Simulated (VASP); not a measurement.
# Ti6N in VASP: notebook

Ti6N is run at these levels: PBE; tasks: single point.

All numbers are computed with VASP 6.6.1; they aren't measurements. Logs are shortened: lines on timing, memory, paths and dates and some standing lists are left out, and cuts for length are marked.

### Step 1. The cell of the first run

The cell holds a slab with vacuum, 7 atoms: a = 4.604 Å, b = 4.604 Å, c = 19.997 Å, α = 90.00°, β = 90.00°, γ = 120.00°.

### Step 2. Single point, PBE

The input, INCAR:

```
SYSTEM = Ti6N
PREC = Accurate
ENCUT = 520
EDIFF = 1E-6
ISMEAR = 0
SIGMA = 0.1
LREAL = .FALSE.
LASPH = .TRUE.
NELM = 120
ALGO = Normal
ISIF = 2
LWAVE = .FALSE.
LCHARG = .TRUE.
LDIPOL = .TRUE.
IDIPOL = 3
DIPOL = 0.5 0.5 0.331
GGA = PE
LELF = .TRUE.
LVHAR = .TRUE.
LVACPOTAV = .TRUE.
NBANDS = 48
GGA_COMPAT = .FALSE.
NELMDL = -8
```

The input, KPOINTS:

```
Automatic mesh
0
G
  6 6 1
  0 0 0
```

The input, POSCAR:

```
Ti6N
1.0
    4.6037402187      0.0000000000      0.0000000000
   -2.3018701094      3.9869559818      0.0000000000
    0.0000000000      0.0000000000     19.9968206855
Ti N
6 1
Direct
    0.6666666667      0.3333333333      0.2000317982
    0.3333333333      0.6666666667      0.2470259955
    0.0000000000      0.0000000000      0.2940201928
    0.6666666667      0.3333333333      0.3353091040
    0.3333333333      0.6666666667      0.3717707029
    0.0000000000      0.0000000000      0.4249085802
    0.1111111111      0.4444444444      0.4464261465
```

Potentials or basis: VASP PAW PBE potentials, release 64 (Ti_sv, N).

The run is started by

```sh
$ cat potpaw_PBE.64/Ti_sv/POTCAR potpaw_PBE.64/N/POTCAR > POTCAR
$ mpirun -np 1 vasp_std > vasp.out
```

OUTCAR:

```text
SYSTEM = Ti6N
   PREC = Accurate
   ENCUT = 520
   EDIFF = 1E-6
   ISMEAR = 0
   LREAL = .FALSE.
   LASPH = .TRUE.
   NELM = 120
   ISIF = 2
   GGA = PE
   NELMDL = -8

 ion  position               nearest neighbor table
   1  0.667  0.333  0.200-   4 2.71   2 2.82   2 2.82   2 2.82
   2  0.333  0.667  0.247-   5 2.49   1 2.82   1 2.82   3 2.82   3 2.82   3 2.82   1 2.82
   3  0.000  0.000  0.294-   6 2.62   4 2.78   4 2.78   4 2.78   2 2.82   2 2.82   2 2.82
   4  0.667  0.333  0.335-   1 2.71   5 2.76   5 2.76   5 2.76   3 2.78   3 2.78   3 2.78
   5  0.333  0.667  0.372-   7 1.81   2 2.49   4 2.76   4 2.76   4 2.76   6 2.86   6 2.86   6 2.86

   6  0.000  0.000  0.425-   7 1.89   3 2.62   5 2.86   5 2.86   5 2.86
   7  0.111  0.444  0.446-   5 1.81   6 1.89

  LATTYP: Found a hexagonal cell.
 ALAT       =     4.6037402187
 C/A-ratio  =     4.3436031869

  Lattice vectors:

 A1 = (   4.6037402187,   0.0000000000,   0.0000000000)
 A2 = (  -2.3018701094,   3.9869559818,   0.0000000000)
 A3 = (   0.0000000000,   0.0000000000,  19.9968206855)

Analysis of symmetry for initial positions (statically):
=====================================================================
 Subroutine PRICEL returns:
 Original cell was already a primitive cell.

 Routine SETGRP: Setting up the symmetry group for a
 hexagonal supercell.

 Subroutine GETGRP returns: Found  1 space group operations
 (whereof  1 operations were pure point group operations)
 out of a pool of 24 trial point group operations.

The static configuration has the point symmetry C_1 .

Analysis of symmetry for dynamics (positions and initial velocities):
=====================================================================
 Subroutine PRICEL returns:
 Original cell was already a primitive cell.

 Routine SETGRP: Setting up the symmetry group for a
 hexagonal supercell.

 Subroutine GETGRP returns: Found  1 space group operations
 (whereof  1 operations were pure point group operations)
 out of a pool of 24 trial point group operations.

The dynamic configuration has the point symmetry C_1 .

 Subroutine INISYM returns: Found  1 space group operations
 (whereof  1 operations are pure point group operations),
 and found     1 'primitive' translations

[... 105 lines left out ...]
   ISIF   =      2    stress and relaxation
   ISYM   =      2    0-nonsym 1-usesym 2-fastsym
   POTIM  = 0.5000    time-step for ionic-motion
   TEBEG  =    0.0;   TEEND  =   0.0 temperature during run
   PSTRESS=    0.0 pullay stress
   NELECT =      77.0000    total number of electrons
   NUPDOWN=      -1.0000    fix difference up-down
   EMIN   =  10.00;   EMAX   =-10.00  energy-range for DOS
   EFERMI =   0.00;   METHOD = LEGACY
   ISMEAR =     0;   SIGMA  =   0.10  broadening in eV -4-tet -1-fermi 0-gaus
   EFERMI_NEDOS =   21; number of points for ismear=-14 and -15
   IALGO  =     38    algorithm
   IMIX   =      4    mixing-type and parameters
     AMIX     =   0.40;   BMIX     =  1.00
     AMIX_MAG =   1.60;   BMIX_MAG =  1.00
  volume/ion in A,a.u.               =      52.43       353.84
  Fermi-wavevector in a.u.,A,eV,Ry     =   0.972749  1.838229 12.874378  0.946240
  Thomas-Fermi vector in A             =   2.103072
   LORBIT       =      0    0 simple, 1 ext, 2 COOP (PROOUT), +10 PAW based schemes
   GGA     = PE    functional components
   LHFCALC =     F    Hartree Fock is set to
   AEXX    =    0.0000 exact exchange contribution
   IVDW    =     0    specifies the selected vdW correction
   LEPSILON=     F    determine dielectric tensor
   LRPA    =     F    only Hartree local field effects (RPA)
 non-spin polarized calculation
 Gauss-broadening in eV      SIGMA  =   0.10
  energy-cutoff  :      520.00
  volume of cell :      367.04
 maximum number of plane-waves:      9981
 NGX is ok and might be reduce to    36
   NGX = 17   NGY = 17   NGZ = 75

 dipolmoment           0.000000      0.000000     -0.398788 electrons x Angstroem

 number of electron      76.9999978 magnetization

 dipolmoment           0.000000      0.000000      0.087137 electrons x Angstroem

 Free energy of the ion-electron system (eV)
  ---------------------------------------------------
  ext. energy  EPLUGINS =         0.00000000
  ---------------------------------------------------
  free energy    TOTEN  =       -52.04495026 eV

  energy without entropy =      -51.97539841  energy(sigma->0) =      -52.01017433

 E-fermi :  -0.1840     XC(G=0):  -4.4324

 val. band max:       -0.1866978576   @ k =  -0.3333   0.5000   0.0000
 cond. band min:      -0.1830731552   @ k =   0.1667  -0.0000   0.0000
 fundamental gap:      0.0036247024
 Fermi energy:        -0.1839923298

 k-point     1 :       0.0000    0.0000    0.0000
  band No.  band energies     occupation
      1     -57.2578      2.00000
      2     -57.2452      2.00000
      3     -56.7171      2.00000
      4     -56.6116      2.00000
      5     -56.5060      2.00000
      6     -56.3217      2.00000
[... 1009 lines left out ...]
     47       1.2089      0.00000
     48       1.5999      0.00000

------------------------ aborting loop because EDIFF is reached ----------------------------------------

  FORCE on cell =-STRESS in cart. coord.  units (eV):
  Direction    XX          YY          ZZ          XY          YZ          ZX
  --------------------------------------------------------------------------------------
  -------------------------------------------------------------------------------------
  Total       -2.2024094     -2.6586586      2.0593705      1.4103976     -0.1032781     -1.0231252
  in kB       -9.6138076    -11.6053956      8.9894242      6.1565719     -0.4508227     -4.4660763
  external PRESSURE =      -4.0765930 kB  Pullay stress =       0.0000000 kB

 VOLUME and BASIS-vectors are now :
 -----------------------------------------------------------------------------
  energy-cutoff  :      520.00
  volume of cell :      367.04
      direct lattice vectors                 reciprocal lattice vectors
     4.603740219  0.000000000  0.000000000     0.217214689  0.125408959  0.000000000
    -2.301870109  3.986955982  0.000000000     0.000000000  0.250817918  0.000000000
     0.000000000  0.000000000 19.996820686     0.000000000  0.000000000  0.050007950

 POSITION                                       TOTAL-FORCE (eV/Angst)
 -----------------------------------------------------------------------------------
      2.30187      1.32899      4.00000         0.041620      0.058674      0.186250
     -0.00000      2.65797      4.93973        -0.063609     -0.105110      0.053538
      0.00000      0.00000      5.87947         0.047724     -0.149189     -1.061675
      2.30187      1.32899      6.70512         0.252707      0.113506     -0.167258
     -0.00000      2.65797      7.43423         0.233036      0.108480     -0.035217
      0.00000      0.00000      8.49682         0.041058      0.638901      0.969748
     -0.51153      1.77198      8.92710        -0.552536     -0.665262      0.054613
 -----------------------------------------------------------------------------------
    total drift:                                0.000017     -0.000000      0.000086

  FREE ENERGIE OF THE ION-ELECTRON SYSTEM (eV)
  ---------------------------------------------------
  free  energy   TOTEN  =       -52.0449502606 eV

  energy  without entropy=      -51.9753984078  energy(sigma->0) =      -52.01017433

 vacuum level on the upper side and lower side of the slab         4.063         3.204
```

stdout:

```text
POSCAR found type information on POSCAR TiN
 POSCAR found :  2 types and       7 ions
 scaLAPACK will be used
 LDA part: xc-table for (Slater+PW92), standard interpolation
 POSCAR, INCAR and KPOINTS ok, starting setup
 FFT: planning ... GRIDC
 FFT: planning ... GRID_SOFT
 FFT: planning ... GRID
 WAVECAR not read
 entering main loop
 -----------------------------------------------------------------------------
|                                                                             |
|           W    W    AA    RRRRR   N    N  II  N    N   GGGG   !!!           |
|           W    W   A  A   R    R  NN   N  II  NN   N  G    G  !!!           |
|           W    W  A    A  R    R  N N  N  II  N N  N  G       !!!           |
|           W WW W  AAAAAA  RRRRR   N  N N  II  N  N N  G  GGG   !            |
|           WW  WW  A    A  R   R   N   NN  II  N   NN  G    G                |
|           W    W  A    A  R    R  N    N  II  N    N   GGGG   !!!           |
|                                                                             |
|     Did not find any points to average over, which means that no vacuum     |
|     field-free region was found. Please increase the size of  your cell     |
|     in the dimension of the dipole correction to obtain accurate            |
|     workfunction values.                                                    |
|                                                                             |
 -----------------------------------------------------------------------------
```

Wall time 33 min (1 thread of Oxide Virtual Turin-like, shared host); peak memory 0.56 GiB.

What came out:

```yaml
Free_energy: -52.0450 eV
Largest_force: 1.162 eV/Å
Band_gap_on_the_k_mesh: zero (an odd number of electrons rules out a gap without spin polarisation)
```

Forces on the atoms (eV/Å):
```
Ti   0.042  0.059  0.186
Ti  -0.064 -0.105  0.054
Ti   0.048 -0.149 -1.062
Ti   0.253  0.114 -0.167
Ti   0.233  0.108 -0.035
Ti   0.041  0.639  0.970
N   -0.553 -0.665  0.055
```

Levels at points of the mesh, in eV from the Fermi level:
```csv
k point,band 37,band 38,band 39,band 40,band 41,band 42
"(0.00, 0.00, 0.00)",-0.47,-0.39,-0.09,-0.05,0.04,0.47
"(0.50, 0.00, 0.00)",-0.32,-0.24,-0.06,0.09,0.44,0.56
"(0.00, 0.50, 0.00)",-0.39,-0.27,-0.10,0.13,0.29,0.40
"(0.50, 0.50, 0.00)",-0.32,-0.24,-0.07,0.05,0.29,0.43
```

### Step 3. Single point, PBE

The input, INCAR:

```
SYSTEM = Ti6N
ALGO     = Normal         ! electronic algorithm
DIPOL    = 0.5 0.5 0.327
EDIFF    = 1E-6           ! SCF threshold, eV
ENCUT    = 520            ! plane-wave cutoff, eV
GGA      = PE             ! functional
GGA_COMPAT= .False.      
IDIPOL   = 3            
ISIF     = 2              ! what is computed and relaxed
ISMEAR   = 0              ! smearing method
LASPH    = .True.         ! aspherical terms in the spheres
LCHARG   = .False.        ! write CHGCAR
LDIPOL   = .True.       
LREAL    = .False.        ! projectors in reciprocal space
LWAVE    = .False.        ! write WAVECAR
NBANDS   = 48             ! bands
NELM     = 120            ! most SCF steps
NELMDL   = -8           
PREC     = Accurate       ! precision mode
SIGMA    = 0.1            ! smearing width, eV
```

The input, KPOINTS:

```
k-points
0
Gamma
  6 6 1
  0 0 0
```

Changes to POSCAR since step 2:

```diff
@@ -14,2 +14,2 @@
     0.0000000000      0.0000000000      0.4249085802
-    0.1111111111      0.4444444444      0.4464261465
+    0.4444444444      0.1111111111      0.4185472611
```

Potentials or basis: VASP PAW PBE potentials, release 64 (Ti_sv, N).

The run is started by

```sh
$ cat potpaw_PBE.64/Ti_sv/POTCAR potpaw_PBE.64/N/POTCAR > POTCAR
$ mpirun -np 1 vasp_std > vasp.out
```

It took 34 min on 1 thread of Oxide Virtual Turin-like, shared host; peak memory 0.55 GiB.

Results (log left out):

```yaml
Free_energy: -52.3380 eV
Largest_force: 1.426 eV/Å
Band_gap_on_the_k_mesh: zero (an odd number of electrons rules out a gap without spin polarisation)
```

Forces in eV/Å, atoms in the order of the input:
```
Ti   0.056 -0.100  0.079
Ti  -0.035  0.218  0.332
Ti  -0.478 -0.032 -1.343
Ti   0.433  0.314 -0.050
Ti   0.160 -0.021  0.563
Ti  -0.317  0.402  0.404
N    0.182 -0.781  0.014
```

Levels at points of the mesh, in eV from the Fermi level:
```
           k point  band 35  band 36  band 37  band 38  band 39  band 40  band 41  band 42
(0.00, 0.00, 0.00)    -0.76    -0.52    -0.48    -0.14    -0.09     0.01     0.15     0.47
(0.50, 0.00, 0.00)    -0.73    -0.55    -0.35    -0.26    -0.15     0.05     0.25     0.38
(0.00, 0.50, 0.00)    -0.55    -0.45    -0.39    -0.20     0.03     0.08     0.26     0.54
(0.50, 0.50, 0.00)    -0.71    -0.56    -0.38    -0.21    -0.11     0.14     0.22     0.37
```
